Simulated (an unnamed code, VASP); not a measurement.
**One calculation of TaAl3, two programs**

```xyz
4
Lattice="-1.8982 1.8982 4.2203 1.8982 -1.8982 4.2203 1.8982 1.8982 -4.2203" Properties=species:S:1:pos:R:3 pbc="T T T"
Ta    0.0000    0.0000    4.2203
Al    0.0000    0.0000    0.0000
Al    0.0000    1.8982    2.1102
Al    1.8982    0.0000    2.1102
```

Alike in both runs: functional LDA; k mesh 16 × 16 × 16; occupations gaussian, width 0.1 eV; no spin polarisation.

The unnamed code relaxed the structure, and its values are those at the end. VASP's run is a single point on that final structure, the one shown.

```csv
,VASP,unnamed code
version,VASP 6.6.1,unnamed code
potentials or method,"VASP PAW LDA potentials, release 64 (Ta_pv, Al)","scalar-relativistic, plane waves, PAW"
plane-wave cutoff (eV),520,420
valence electrons in the cell,20,22
```

VASP gave:

```
gap on the k mesh at the Fermi level (eV) : none
pressure (GPa)                            : 0.3
```

**Question.** Which values does the unnamed code return?

**Answer.** gap on the k mesh at the Fermi level (eV): none; pressure (GPa): 0.0.

LDA's correlation is that of Perdew and Zunger in VASP and of Perdew and Wang (1992) in the unnamed code. A gap of «none» marks a metal or a gap that the smearing closes. VASP's potentials hold 20 valence electrons a cell and the unnamed code's 22, so a difference there can come from the potentials and not from the codes.

Neither program's run includes spin-orbit coupling.

Run times:

- unnamed code: 84 s of wall time on 1 thread of an Intel Xeon Platinum 8375C (Ice Lake), started by `dft run input.yaml --threads 1 --pin off --max-ram 3072MiB --backend cpu --events-out ev --progress --plain --runs-dir out`.

Each run was timed once on a host shared with other jobs, which can slow it. The unnamed code's time covers its whole relaxation, of 5 steps. The unnamed code was a development build.
